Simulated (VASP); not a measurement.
# WC (Fm-3m) in VASP: single point with PBEsol+D3(BJ)

Aim: the single point of WC with PBEsol+D3(BJ).

All numbers are computed with VASP 6.6.1; they aren't measurements. Logs are shortened: lines on timing, memory, paths and dates and some standing lists are left out, and cuts for length are marked.

### Step 1. The cell of the first run

Symmetry: Fm-3m, No. 225, cubic system. Conventional cell: a = 4.385 Å, b = 4.385 Å, c = 4.385 Å, α = 90.00°, β = 90.00°, γ = 90.00°. W (site symmetry m-3m) has 6 C at 2.19 Å within 2.9 Å. C (site symmetry m-3m) has 6 W at 2.19 Å within 2.9 Å.

### Step 2. Single point, PBEsol+D3(BJ)

INCAR reads:

```
SYSTEM = WC
  PREC = Accurate
  ENCUT = 600
  EDIFF = 1E-6
  ISMEAR = -1
  SIGMA = 0.1
  LREAL = .False.
  LASPH = .True.
  NELM = 120
  ALGO = Normal
  ISIF = 2
  LWAVE = .False.
  LCHARG = .False.
  GGA = PS
  IVDW = 12
  NBANDS = 16
  GGA_COMPAT = .False.
```

KPOINTS reads:

```
Automatic mesh
0
Gamma
  11 11 11
  0 0 0
```

POSCAR reads:

```
WC
1.0
    0.0000000000      2.1926840000      2.1926840000
    2.1926840000      0.0000000000      2.1926840000
    2.1926840000      2.1926840000      0.0000000000
W C
1 1
Direct
    0.0000000000      0.0000000000      0.0000000000
    0.5000000000      0.5000000000      0.5000000000
```

Potentials or basis: VASP PAW PBE potentials, release 64 (W_sv, C).

Launch:

```bash
$ cat potpaw_PBE.64/W_sv/POTCAR potpaw_PBE.64/C/POTCAR > POTCAR
$ mpirun -np 1 vasp_std > vasp.out
```

OUTCAR:

```text
SYSTEM = WC
   PREC = Accurate
   ENCUT = 600
   EDIFF = 1E-6
   ISMEAR = -1
   LREAL = .False.
   LASPH = .True.
   NELM = 120
   ISIF = 2
   GGA = PS
   IVDW = 12
 IVDW          = 12

 ion  position               nearest neighbor table
   1  0.000  0.000  0.000-   2 2.19   2 2.19   2 2.19   2 2.19   2 2.19   2 2.19
   2  0.500  0.500  0.500-   1 2.19   1 2.19   1 2.19   1 2.19   1 2.19   1 2.19

  LATTYP: Found a face centered cubic cell.
 ALAT       =     4.3853680000

  Lattice vectors:

 A1 = (   0.0000000000,   2.1926840000,   2.1926840000)
 A2 = (   2.1926840000,   0.0000000000,   2.1926840000)
 A3 = (   2.1926840000,   2.1926840000,   0.0000000000)

Analysis of symmetry for initial positions (statically):
=====================================================================
 Subroutine PRICEL returns:
 Original cell was already a primitive cell.

 Routine SETGRP: Setting up the symmetry group for a
 face centered cubic supercell.

 Subroutine GETGRP returns: Found 48 space group operations
 (whereof 48 operations were pure point group operations)
 out of a pool of 48 trial point group operations.

The static configuration has the point symmetry O_h .

Analysis of symmetry for dynamics (positions and initial velocities):
=====================================================================
 Subroutine PRICEL returns:
 Original cell was already a primitive cell.

 Routine SETGRP: Setting up the symmetry group for a
 face centered cubic supercell.

 Subroutine GETGRP returns: Found 48 space group operations
 (whereof 48 operations were pure point group operations)
 out of a pool of 48 trial point group operations.

The dynamic configuration has the point symmetry O_h .

 Subroutine INISYM returns: Found 48 space group operations
 (whereof 48 operations are pure point group operations),
 and found     1 'primitive' translations

----------------------------------------------------------------------------------------

                                     Primitive cell

  volume of cell :      21.0842

  direct lattice vectors                    reciprocal lattice vectors
     0.000000000  2.192684000  2.192684000    -0.228031034  0.228031034  0.228031034
     2.192684000  0.000000000  2.192684000     0.228031034 -0.228031034  0.228031034
     2.192684000  2.192684000  0.000000000     0.228031034  0.228031034 -0.228031034

  length of vectors
     3.100923451  3.100923451  3.100923451     0.394961337  0.394961337  0.394961337

  position of ions in fractional coordinates (direct lattice)
     0.000000000  0.000000000  0.000000000
     0.500000000  0.500000000  0.500000000

  ion indices of the primitive-cell ions
   primitive index   ion index
                 1           1
                 2           2

----------------------------------------------------------------------------------------

 KPOINTS: Automatic mesh

Automatic generation of k-mesh.
 Grid dimensions read from file:
 generate k-points for:   11   11   11

 Generating k-lattice:

  Cartesian coordinates                     Fractional coordinates (reciprocal lattice)
    -0.020730094  0.020730094  0.020730094     0.090909091  0.000000000  0.000000000
     0.020730094 -0.020730094  0.020730094     0.000000000  0.090909091  0.000000000
     0.020730094  0.020730094 -0.020730094     0.000000000  0.000000000  0.090909091

  Length of vectors
     0.035905576  0.035905576  0.035905576

  Shift w.r.t. Gamma in fractional coordinates (k-lattice)
     0.000000000  0.000000000  0.000000000

 Subroutine IBZKPT returns following result:
 ===========================================

 Found     56 irreducible k-points:

 Following reciprocal coordinates:
            Coordinates               Weight
  0.000000  0.000000  0.000000      1.000000
  0.090909  0.000000  0.000000      8.000000
  0.181818  0.000000  0.000000      8.000000
  0.272727  0.000000  0.000000      8.000000
  0.363636  0.000000  0.000000      8.000000
  0.454545  0.000000  0.000000      8.000000
[... 16 lines left out ...]
 -0.272727  0.181818  0.000000     24.000000
 -0.181818  0.181818  0.000000     12.000000
 [... further k-points ...]
   k-points           NKPTS =     56   k-points in BZ     NKDIM =     56   number of bands    NBANDS=     16
   number of dos      NEDOS =    301   number of ions     NIONS =      2
   total plane-waves  NPLWV =  21952
   dimension x,y,z NGX =    28 NGY =   28 NGZ =   28
   dimension x,y,z NGXF=    56 NGYF=   56 NGZF=   56
   ions per type =               1   1
   NGX,Y,Z   is equivalent  to a cutoff of  15.01, 15.01, 15.01 a.u.
   NGXF,Y,Z  is equivalent  to a cutoff of  30.02, 30.02, 30.02 a.u.
 SYSTEM =  WC
   PREC   = accura    normal or accurate (medium, high low for compatibility)
   ISTART =      0    job   : 0-new  1-cont  2-samecut
   ICHARG =      2    charge: 1-file 2-atom 10-const
   ISPIN  =      1    spin polarized calculation?
   LNONCOLLINEAR =      F non collinear calculations
   LSORBIT =      F    spin-orbit coupling
   LASPH  =      T    aspherical Exc in radial PAW
   ENCUT  =  600.0 eV  44.10 Ry    6.64 a.u.   6.19  6.19  6.19*2*pi/ulx,y,z
   NELM   =    120;   NELMIN=  2; NELMDL= -5     # of ELM steps
   EDIFF  = 0.1E-05   stopping-criterion for ELM
   LREAL  =      F    real-space projection
   EDIFFG = 0.1E-04   stopping-criterion for IOM
   NSW    =      0    number of steps for IOM
   IBRION =     -1    ionic relax: 0-MD 1-quasi-New 2-CG
   NFREE  =      0    steps in history (QN), initial steepest desc. (CG)
   ISIF   =      2    stress and relaxation
   ISYM   =      2    0-nonsym 1-usesym 2-fastsym
   POTIM  = 0.5000    time-step for ionic-motion
   TEBEG  =    0.0;   TEEND  =   0.0 temperature during run
   PSTRESS=    0.0 pullay stress
   NELECT =      18.0000    total number of electrons
   NUPDOWN=      -1.0000    fix difference up-down
   EMIN   =  10.00;   EMAX   =-10.00  energy-range for DOS
   EFERMI =   0.00;   METHOD = LEGACY
   ISMEAR =    -1;   SIGMA  =   0.10  broadening in eV -4-tet -1-fermi 0-gaus
   EFERMI_NEDOS =   21; number of points for ismear=-14 and -15
   IALGO  =     38    algorithm
   IMIX   =      4    mixing-type and parameters
     AMIX     =   0.40;   BMIX     =  1.00
     AMIX_MAG =   1.60;   BMIX_MAG =  1.00
  volume/ion in A,a.u.               =      10.54        71.14
  Fermi-wavevector in a.u.,A,eV,Ry     =   1.553029  2.934800 32.815887  2.411900
  Thomas-Fermi vector in A             =   2.657319
   LORBIT       =      0    0 simple, 1 ext, 2 COOP (PROOUT), +10 PAW based schemes
   GGA     = PS    functional components
   LHFCALC =     F    Hartree Fock is set to
   AEXX    =    0.0000 exact exchange contribution
   IVDW    =    12    specifies the selected vdW correction
   LEPSILON=     F    determine dielectric tensor
   LRPA    =     F    only Hartree local field effects (RPA)
 non-spin polarized calculation
  energy-cutoff  :      600.00
  volume of cell :       21.08
 maximum number of plane-waves:       725
 NGX is ok and might be reduce to    28

 number of electron      18.0000001 magnetization

 Free energy of the ion-electron system (eV)
  ---------------------------------------------------
  ext. energy  EPLUGINS =         0.00000000
  ---------------------------------------------------
  free energy    TOTEN  =       -22.99230934 eV

  energy without entropy =      -22.95107553  energy(sigma->0) =      -22.97169244

 E-fermi :  12.2413     XC(G=0): -13.8417

 val. band max:       12.2381590079   @ k =  -0.0909   0.0909   0.0000
 cond. band min:      12.2664242619   @ k =   0.4545   0.0909   0.0000
 fundamental gap:      0.0282652541
 Fermi energy:        12.2413111769

 k-point     1 :       0.0000    0.0000    0.0000
  band No.  band energies     occupation
      1     -63.1201      2.00000
      2     -27.1166      2.00000
      3     -27.1166      2.00000
      4     -27.1166      2.00000
      5      -3.5265      2.00000
      6       9.4905      2.00000
[... 8 lines left out ...]
     15      21.8779      0.00000
     16      35.4859      0.00000

 k-point     2 :       0.0909    0.0000    0.0000
  band No.  band energies     occupation
      1     -63.1171      2.00000
      2     -27.1655      2.00000
      3     -27.1219      2.00000
      4     -27.1219      2.00000
      5      -3.2941      2.00000
      6       8.7201      2.00000
[... 8 lines left out ...]
     15      22.4190      0.00000
     16      33.1692      0.00000

 k-point     3 :       0.1818    0.0000    0.0000
  band No.  band energies     occupation
      1     -63.1092      2.00000
      2     -27.2948      2.00000
      3     -27.1359      2.00000
      4     -27.1359      2.00000
      5      -2.6305      2.00000
      6       7.2470      2.00000
[... 8 lines left out ...]
     15      23.7001      0.00000
     16      30.3257      0.00000

 k-point     4 :       0.2727    0.0000    0.0000
  band No.  band energies     occupation
      1     -63.0989      2.00000
      2     -27.4600      2.00000
      3     -27.1542      2.00000
      4     -27.1542      2.00000
      5      -1.6271      2.00000
      6       5.6545      2.00000
[... 8 lines left out ...]
     15      24.5844      0.00000
     16      28.5697      0.00000
[... 324 lines left out ...]
 k-point    22 :      -0.3636    0.1818    0.0000
  band No.  band energies     occupation
      1     -63.0802      2.00000
      2     -27.6170      2.00000
      3     -27.3128      2.00000
      4     -27.1962      2.00000
      5       0.3197      2.00000
      6       3.4932      2.00000
[... 8 lines left out ...]
     15      24.6327      0.00000
     16      25.2909      0.00000

 k-point    23 :      -0.2727    0.1818    0.0000
  band No.  band energies     occupation
      1     -63.0866      2.00000
      2     -27.5383      2.00000
      3     -27.2985      2.00000
      4     -27.1692      2.00000
      5      -0.4543      2.00000
      6       4.2833      2.00000
[... 8 lines left out ...]
     15      24.8628      0.00000
     16      25.4052      0.00000

 k-point    24 :      -0.1818    0.1818    0.0000
  band No.  band energies     occupation
      1     -63.0954      2.00000
      2     -27.4416      2.00000
      3     -27.2501      2.00000
      4     -27.1458      2.00000
      5      -1.3831      2.00000
      6       5.3865      2.00000
[... 8 lines left out ...]
     15      24.9921      0.00000
     16      25.9005      0.00000

 [... further k-points ...]

------------------------ aborting loop because EDIFF is reached ----------------------------------------

 Edisp (eV)   -0.88498

 E8    (eV) :    -0.6097

  FORCE on cell =-STRESS in cart. coord.  units (eV):
  Direction    XX          YY          ZZ          XY          YZ          ZX
  --------------------------------------------------------------------------------------
  -------------------------------------------------------------------------------------
  Total      -2.06204    -2.06204    -2.06204     0.00000    -0.00000     0.00000
  in kB    -156.69321  -156.69321  -156.69321     0.00000    -0.00000     0.00000
  external pressure =     -156.69 kB  Pullay stress =        0.00 kB

 VOLUME and BASIS-vectors are now :
 -----------------------------------------------------------------------------
  energy-cutoff  :      600.00
  volume of cell :       21.08
      direct lattice vectors                 reciprocal lattice vectors
     0.000000000  2.192684000  2.192684000    -0.228031034  0.228031034  0.228031034
     2.192684000  0.000000000  2.192684000     0.228031034 -0.228031034  0.228031034
     2.192684000  2.192684000  0.000000000     0.228031034  0.228031034 -0.228031034

 POSITION                                       TOTAL-FORCE (eV/Angst)
 -----------------------------------------------------------------------------------
      0.00000      0.00000      0.00000        -0.000000     -0.000000      0.000000
      2.19268      2.19268      2.19268         0.000000      0.000000     -0.000000
 -----------------------------------------------------------------------------------
    total drift:                               -0.000000      0.000000      0.000000

  FREE ENERGIE OF THE ION-ELECTRON SYSTEM (eV)
  ---------------------------------------------------
  free  energy   TOTEN  =       -23.8772939278 eV

  energy  without entropy=      -23.8360601163  energy(sigma->0) =      -23.85667702
```

Run time: 20 s. Hardware: 1 thread of Intel Xeon 8481C, shared host; peak memory 0.19 GiB.

What came out:

* Free energy: -23.8773 eV
* Pressure: -15.7 GPa
* Band gap on the k mesh: zero (bands 9 and 10 overlap by 3.07 eV)
* Dispersion energy per atom: -0.442 eV

Caveat: three body term missing; the cell stands under tension; the PAW data sets were made with another functional, which shifts forces and pressure a little; spin-orbit coupling is left out, which moves the levels of the heavy elements.

The gap in the log of VASP goes by the Fermi energy; the results here count the filled bands.